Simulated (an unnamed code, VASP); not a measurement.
Two plane-wave programs on BiSbS4

```
Sb Bi S
1.0
     5.70808    0.00000    0.00000
    -2.85404    4.94334    0.00000
     0.00000    0.00000    5.75544
Sb Bi S
1 1 4
Direct
  0.00000 0.00000 0.50000
  0.00000 0.00000 0.00000
  0.33333 0.66667 0.32868
  0.66667 0.33333 0.32868
  0.66667 0.33333 0.67132
  0.33333 0.66667 0.67132
```

Alike in both runs: functional PBE; k mesh 6 × 6 × 8; occupations gaussian, width 0.1 eV; no spin polarisation.

The unnamed code relaxed the structure, and its values are those at the end. VASP's run is a single point on that final structure, the one shown.

|  | VASP | unnamed code |
| --- | --- | --- |
| version | VASP 6.6.1 | unnamed code |
| potentials or method | VASP PAW PBE potentials, release 64 (Sb_d_GW, Bi_d, S) | scalar-relativistic, plane waves, PAW |
| plane-wave cutoff (eV) | 500 | 420 |
| valence electrons in the cell | 54 | 54 |

```tsv
	VASP	unnamed code	unnamed code less VASP
gap on the k mesh at the Fermi level (eV)	none	none	-
pressure (GPa)	-0.3	0.0	+0.31
rms of the force components (eV/Å)	0.085	0.001	-0.0846
```

A gap of «none» marks a metal or a gap that the smearing closes. With one functional, cell and mesh, what is left measures potentials, basis and numerics.

Neither program's run includes spin-orbit coupling.

Time and hardware:

|  | unnamed code | VASP |
| --- | --- | --- |
| wall time | 82 s | not given |
| run on | 1 thread | 1 core |
| processor | Intel Xeon Platinum 8259CL (Skylake/Cascade Lake) | Intel Xeon 6975P-C (Granite Rapids) |
| launch command | `dft run input.yaml --threads 1 --pin off --max-ram 2560MiB --backend cpu --events-out ev --progress --plain --runs-dir out` | `mpirun -np 1 vasp_std > vasp.out` |

Each run was timed once on a host shared with other jobs, which can slow it. The unnamed code's time covers its whole relaxation, of 6 steps. The unnamed code was a development build.
